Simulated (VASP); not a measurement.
# Al6W (P6/m) in VASP: single point with PBE

Aim: the single point of Al6W with PBE.

Program: VASP 6.6.1. These are calculated values, not measurements. Logs are shortened: lines on timing, memory, paths and dates and some standing lists are left out, and cuts for length are marked.

### Step 1. The cell of the first run

It takes space group P6/m (No. 175, hexagonal). Conventional cell: a = 7.000 Å, b = 7.000 Å, c = 2.779 Å, α = 90.00°, β = 90.00°, γ = 120.00°. Al (site symmetry m) has 7 Al at 2.56 to 2.78 Å and 2 W at 2.91 Å within 3.4 Å. W (site symmetry 6/m) has 2 W at 2.78 Å and 12 Al at 2.91 Å within 3.7 Å.

The cell was generated, and may not be a known phase.

### Step 2. Single point, PBE

The input, INCAR:

```
SYSTEM = Al6W
PREC = Accurate
ENCUT = 500
EDIFF = 1E-6
ISMEAR = 0
SIGMA = 0.2
LREAL = .False.
LASPH = .True.
NELM = 120
ALGO = Normal
ISIF = 2
LWAVE = .False.
LCHARG = .False.
GGA = PE
NBANDS = 25
GGA_COMPAT = .False.
```

The input, KPOINTS:

```
regular mesh
0
Gamma
  3 3 4
  0 0 0
```

The input, POSCAR:

```
Al6W
1.0
    7.0003106752      0.0000000034      0.0000000000
   -3.5001553406      6.0624468774      0.0000000000
    0.0000000000      0.0000000000      2.7786611080
Al W
6 1
Direct
    0.7237025833      0.5850245909      0.5000000000
    0.4149754091      0.1386779924      0.5000000000
    0.8613220076      0.2762974167      0.5000000000
    0.2762974167      0.4149754091      0.5000000000
    0.5850245909      0.8613220076      0.5000000000
    0.1386779924      0.7237025833      0.5000000000
    0.0000000000      0.0000000000      0.0000000000
```

Potentials or basis: VASP PAW PBE potentials, release 64 (Al, W_sv).

Command:

```sh
cat potpaw_PBE.64/Al/POTCAR potpaw_PBE.64/W_sv/POTCAR > POTCAR
mpirun -np 1 vasp_std > vasp.out
```

OUTCAR:

```text
SYSTEM = Al6W
   PREC = Accurate
   ENCUT = 500
   EDIFF = 1E-6
   ISMEAR = 0
   LREAL = .False.
   LASPH = .True.
   NELM = 120
   ISIF = 2
   GGA = PE

 ion  position               nearest neighbor table
   1  0.724  0.585  0.500-   6 2.56   5 2.56   4 2.74   2 2.77   3 2.77   7 2.91   7 2.91
   2  0.415  0.139  0.500-   6 2.56   4 2.56   5 2.74   1 2.77   3 2.77   7 2.91   7 2.91
   3  0.861  0.276  0.500-   4 2.56   5 2.56   6 2.74   2 2.77   1 2.77   7 2.91   7 2.91
   4  0.276  0.415  0.500-   3 2.56   2 2.56   1 2.74   5 2.77   6 2.77   7 2.91   7 2.91
   5  0.585  0.861  0.500-   3 2.56   1 2.56   2 2.74   4 2.77   6 2.77   7 2.91   7 2.91
   6  0.139  0.724  0.500-   1 2.56   2 2.56   3 2.74   5 2.77   4 2.77   7 2.91   7 2.91
   7  0.000  0.000  0.000-   2 2.91   5 2.91   2 2.91   5 2.91   1 2.91   4 2.91   4 2.91   1 2.91
                             3 2.91   3 2.91   6 2.91   6 2.91

  LATTYP: Found a hexagonal cell.
 ALAT       =     7.0003106752
 C/A-ratio  =     0.3969339701

  Lattice vectors:

 A1 = (   7.0003106752,   0.0000000034,   0.0000000000)
 A2 = (  -3.5001553406,   6.0624468774,   0.0000000000)
 A3 = (   0.0000000000,   0.0000000000,   2.7786611080)

Analysis of symmetry for initial positions (statically):
=====================================================================
 Subroutine PRICEL returns:
 Original cell was already a primitive cell.

 Routine SETGRP: Setting up the symmetry group for a
 hexagonal supercell.

 Subroutine GETGRP returns: Found 12 space group operations
 (whereof 12 operations were pure point group operations)
 out of a pool of 24 trial point group operations.

The static configuration has the point symmetry C_6h.

Analysis of symmetry for dynamics (positions and initial velocities):
=====================================================================
 Subroutine PRICEL returns:
 Original cell was already a primitive cell.

 Routine SETGRP: Setting up the symmetry group for a
 hexagonal supercell.

 Subroutine GETGRP returns: Found 12 space group operations
 (whereof 12 operations were pure point group operations)
 out of a pool of 24 trial point group operations.

The dynamic configuration has the point symmetry C_6h.

 Subroutine INISYM returns: Found 12 space group operations
 (whereof 12 operations are pure point group operations),
 and found     1 'primitive' translations

----------------------------------------------------------------------------------------

                                     Primitive cell

  volume of cell :     117.9236

  direct lattice vectors                    reciprocal lattice vectors
     7.000310675  0.000000003  0.000000000     0.142850803  0.082474950  0.000000000
    -3.500155341  6.062446877  0.000000000    -0.000000000  0.164949899  0.000000000
     0.000000000  0.000000000  2.778661108     0.000000000  0.000000000  0.359885557

  length of vectors
     7.000310675  7.000310675  2.778661108     0.164949899  0.164949899  0.359885557

  position of ions in fractional coordinates (direct lattice)
     0.723702583  0.585024591  0.500000000
     0.414975409  0.138677992  0.500000000
     0.861322008  0.276297417  0.500000000
     0.276297417  0.414975409  0.500000000
     0.585024591  0.861322008  0.500000000
     0.138677992  0.723702583  0.500000000
     0.000000000  0.000000000  0.000000000

  ion indices of the primitive-cell ions
   primitive index   ion index
                 1           1
                 2           2
                 3           3
                 4           4
                 5           5
                 6           6
                 7           7

----------------------------------------------------------------------------------------

 KPOINTS: regular mesh

Automatic generation of k-mesh.
 Grid dimensions read from file:
 generate k-points for:    3    3    4

 Generating k-lattice:

  Cartesian coordinates                     Fractional coordinates (reciprocal lattice)
     0.047616934  0.027491650  0.000000000     0.333333333  0.000000000  0.000000000
    -0.000000000  0.054983300  0.000000000     0.000000000  0.333333333  0.000000000
     0.000000000  0.000000000  0.089971389     0.000000000  0.000000000  0.250000000

  Length of vectors
     0.054983300  0.054983300  0.089971389

  Shift w.r.t. Gamma in fractional coordinates (k-lattice)
     0.000000000  0.000000000  0.000000000

 Subroutine IBZKPT returns following result:
 ===========================================

 Found      9 irreducible k-points:

 Following reciprocal coordinates:
            Coordinates               Weight
  0.000000  0.000000  0.000000      1.000000
  0.333333 -0.000000  0.000000      6.000000
  0.333333  0.333333  0.000000      2.000000
  0.000000  0.000000  0.250000      2.000000
  0.333333 -0.000000  0.250000     12.000000
  0.333333  0.333333  0.250000      4.000000
  0.000000  0.000000  0.500000      1.000000
  0.333333 -0.000000  0.500000      6.000000
  0.333333  0.333333  0.500000      2.000000
   k-points           NKPTS =      9   k-points in BZ     NKDIM =      9   number of bands    NBANDS=     25
   number of dos      NEDOS =    301   number of ions     NIONS =      7
   total plane-waves  NPLWV =  58320
   dimension x,y,z NGX =    54 NGY =   54 NGZ =   20
   dimension x,y,z NGXF=   108 NGYF=  108 NGZF=   40
   ions per type =               6   1
   NGX,Y,Z   is equivalent  to a cutoff of  12.82, 12.82, 11.97 a.u.
   NGXF,Y,Z  is equivalent  to a cutoff of  25.65, 25.65, 23.93 a.u.
 SYSTEM =  Al6W
   PREC   = accura    normal or accurate (medium, high low for compatibility)
   ISTART =      0    job   : 0-new  1-cont  2-samecut
   ICHARG =      2    charge: 1-file 2-atom 10-const
   ISPIN  =      1    spin polarized calculation?
   LNONCOLLINEAR =      F non collinear calculations
   LSORBIT =      F    spin-orbit coupling
   LASPH  =      T    aspherical Exc in radial PAW
   ENCUT  =  500.0 eV  36.75 Ry    6.06 a.u.  12.76 12.76  5.07*2*pi/ulx,y,z
   NELM   =    120;   NELMIN=  2; NELMDL= -5     # of ELM steps
   EDIFF  = 0.1E-05   stopping-criterion for ELM
   LREAL  =      F    real-space projection
   EDIFFG = 0.1E-04   stopping-criterion for IOM
   NSW    =      0    number of steps for IOM
   IBRION =     -1    ionic relax: 0-MD 1-quasi-New 2-CG
   NFREE  =      0    steps in history (QN), initial steepest desc. (CG)
   ISIF   =      2    stress and relaxation
   ISYM   =      2    0-nonsym 1-usesym 2-fastsym
   POTIM  = 0.5000    time-step for ionic-motion
   TEBEG  =    0.0;   TEEND  =   0.0 temperature during run
   PSTRESS=    0.0 pullay stress
   NELECT =      32.0000    total number of electrons
   NUPDOWN=      -1.0000    fix difference up-down
   EMIN   =  10.00;   EMAX   =-10.00  energy-range for DOS
   EFERMI =   0.00;   METHOD = LEGACY
   ISMEAR =     0;   SIGMA  =   0.20  broadening in eV -4-tet -1-fermi 0-gaus
   EFERMI_NEDOS =   21; number of points for ismear=-14 and -15
   IALGO  =     38    algorithm
   IMIX   =      4    mixing-type and parameters
     AMIX     =   0.40;   BMIX     =  1.00
     AMIX_MAG =   1.60;   BMIX_MAG =  1.00
  volume/ion in A,a.u.               =      16.85       113.68
  Fermi-wavevector in a.u.,A,eV,Ry     =   1.059883  2.002888 15.284128  1.123352
  Thomas-Fermi vector in A             =   2.195244
   LORBIT       =      0    0 simple, 1 ext, 2 COOP (PROOUT), +10 PAW based schemes
   GGA     = PE    functional components
   LHFCALC =     F    Hartree Fock is set to
   AEXX    =    0.0000 exact exchange contribution
   IVDW    =     0    specifies the selected vdW correction
   LEPSILON=     F    determine dielectric tensor
   LRPA    =     F    only Hartree local field effects (RPA)
 non-spin polarized calculation
 Gauss-broadening in eV      SIGMA  =   0.20
  energy-cutoff  :      500.00
  volume of cell :      117.92
 maximum number of plane-waves:      3012
 NGX is ok and might be reduce to    54

 number of electron      32.0000003 magnetization

 Free energy of the ion-electron system (eV)
  ---------------------------------------------------
  ext. energy  EPLUGINS =         0.00000000
  ---------------------------------------------------
  free energy    TOTEN  =       -34.57246304 eV

  energy without entropy =      -34.46974776  energy(sigma->0) =      -34.52110540

 E-fermi :   7.9416     XC(G=0): -10.5361

 val. band max:        7.8948452006   @ k =   0.3333  -0.0000   0.2500
 cond. band min:       7.9419883000   @ k =   0.3333   0.3333   0.5000
 fundamental gap:      0.0471430994
 Fermi energy:         7.9415620709

 k-point     1 :       0.0000    0.0000    0.0000
  band No.  band energies     occupation
      1     -65.9488      2.00000
      2     -30.2282      2.00000
      3     -30.2282      2.00000
      4     -29.6083      2.00000
      5      -2.6959      2.00000
      6       0.9211      2.00000
[... 17 lines left out ...]
     24      13.4606      0.00000
     25      13.4606      0.00000

 k-point     2 :       0.3333   -0.0000    0.0000
  band No.  band energies     occupation
      1     -65.9488      2.00000
      2     -30.2282      2.00000
      3     -30.2282      2.00000
      4     -29.6083      2.00000
      5      -2.2248      2.00000
      6      -0.8571      2.00000
[... 17 lines left out ...]
     24      13.4303      0.00000
     25      14.3607      0.00000

 k-point     3 :       0.3333    0.3333    0.0000
  band No.  band energies     occupation
      1     -65.9488      2.00000
      2     -30.2282      2.00000
      3     -30.2282      2.00000
      4     -29.6083      2.00000
      5      -1.3074      2.00000
      6      -1.3074      2.00000
[... 17 lines left out ...]
     24      13.6792      0.00000
     25      14.9344      0.00000

 k-point     4 :       0.0000    0.0000    0.2500
  band No.  band energies     occupation
      1     -65.9247      2.00000
      2     -30.1851      2.00000
      3     -30.1851      2.00000
      4     -29.9982      2.00000
      5      -1.4718      2.00000
      6       2.0475      2.00000
[... 17 lines left out ...]
     24      11.5500      0.00000
     25      12.8439      0.00000

 k-point     5 :       0.3333   -0.0000    0.2500
  band No.  band energies     occupation
      1     -65.9247      2.00000
      2     -30.1851      2.00000
      3     -30.1851      2.00000
      4     -29.9982      2.00000
      5      -1.0230      2.00000
      6       0.2818      2.00000
[... 17 lines left out ...]
     24      11.9502      0.00000
     25      12.4514      0.00000

 k-point     6 :       0.3333    0.3333    0.2500
  band No.  band energies     occupation
      1     -65.9247      2.00000
      2     -30.1851      2.00000
      3     -30.1851      2.00000
      4     -29.9982      2.00000
      5      -0.2119      2.00000
      6      -0.2119      2.00000
[... 17 lines left out ...]
     24      11.0485      0.00000
     25      13.2041      0.00000

 k-point     7 :       0.0000    0.0000    0.5000
  band No.  band energies     occupation
      1     -65.9005      2.00000
      2     -30.3689      2.00000
      3     -30.1415      2.00000
      4     -30.1415      2.00000
      5       1.5640      2.00000
      6       2.5302      2.00000
[... 17 lines left out ...]
     24      12.5539      0.00000
     25      12.5539      0.00000

 k-point     8 :       0.3333   -0.0000    0.5000
  band No.  band energies     occupation
      1     -65.9005      2.00000
      2     -30.3689      2.00000
      3     -30.1415      2.00000
      4     -30.1415      2.00000
      5       1.7439      2.00000
      6       2.8992      2.00000
[... 17 lines left out ...]
     24      11.3695      0.00000
     25      11.6803      0.00000

 k-point     9 :       0.3333    0.3333    0.5000
  band No.  band energies     occupation
      1     -65.9005      2.00000
      2     -30.3689      2.00000
      3     -30.1415      2.00000
      4     -30.1415      2.00000
      5       2.1184      2.00000
      6       2.1184      2.00000
[... 17 lines left out ...]
     24      10.8703      0.00000
     25      12.5424      0.00000

------------------------ aborting loop because EDIFF is reached ----------------------------------------

  FORCE on cell =-STRESS in cart. coord.  units (eV):
  Direction    XX          YY          ZZ          XY          YZ          ZX
  --------------------------------------------------------------------------------------
  -------------------------------------------------------------------------------------
  Total        0.3395277      0.3395277     -0.0950798      0.0000000      0.0000000      0.0000000
  in kB        4.6130157      4.6130157     -1.2918081      0.0000002      0.0000000      0.0000000
  external PRESSURE =       2.6447411 kB  Pullay stress =       0.0000000 kB

 VOLUME and BASIS-vectors are now :
 -----------------------------------------------------------------------------
  energy-cutoff  :      500.00
  volume of cell :      117.92
      direct lattice vectors                 reciprocal lattice vectors
     7.000310675  0.000000003  0.000000000     0.142850803  0.082474950  0.000000000
    -3.500155341  6.062446877  0.000000000    -0.000000000  0.164949899  0.000000000
     0.000000000  0.000000000  2.778661108     0.000000000  0.000000000  0.359885557

 POSITION                                       TOTAL-FORCE (eV/Angst)
 -----------------------------------------------------------------------------------
      3.01847      3.54668      1.38933        -0.008938     -0.010212      0.000000
      2.41956      0.84073      1.38933         0.013313     -0.002634     -0.000000
      5.06244      1.67504      1.38933        -0.004375      0.012846     -0.000000
      0.48169      2.51577      1.38933         0.008938      0.010212     -0.000000
      1.08059      5.22172      1.38933        -0.013313      0.002634     -0.000000
     -1.56228      4.38741      1.38933         0.004375     -0.012846      0.000000
      0.00000      0.00000      0.00000        -0.000000      0.000000     -0.000000
 -----------------------------------------------------------------------------------
    total drift:                               -0.000000     -0.000000     -0.000000

  FREE ENERGIE OF THE ION-ELECTRON SYSTEM (eV)
  ---------------------------------------------------
  free  energy   TOTEN  =       -34.5724630402 eV

  energy  without entropy=      -34.4697477579  energy(sigma->0) =      -34.52110540
```

It took 37 s on 1 thread of Intel Xeon (Emerald Rapids), shared host; peak memory 0.23 GiB.

What came out:

```
Free energy            : -34.5725 eV
Pressure               : 0.3 GPa
Largest force          : 0.014 eV/Å
Band gap on the k mesh : zero (bands 16 and 17 overlap by 2.73 eV)
```

Forces in eV/Å, atoms in the order of the input:
```
Al  -0.009 -0.010  0.000
Al   0.013 -0.003  0.000
Al  -0.004  0.013  0.000
Al   0.009  0.010  0.000
Al  -0.013  0.003  0.000
Al   0.004 -0.013  0.000
W    0.000  0.000  0.000
```

Levels at points of the mesh, in eV from the Fermi level:
```csv
k point,band 14,band 15,band 16,band 17,band 18,band 19
"(0.00, 0.00, 0.00)",-1.66,0.33,1.65,1.65,2.06,2.06
"(0.00, 0.00, 0.50)",-1.67,-1.67,-1.34,-1.08,-0.24,1.29
```

Caveat: the k points lie up to 0.57 Å⁻¹ apart, too coarse for converged energies and pressures of a metal; spin-orbit coupling is left out, which moves the levels of the heavy elements.

The gap in the log of VASP goes by the Fermi energy; the results here count the filled bands.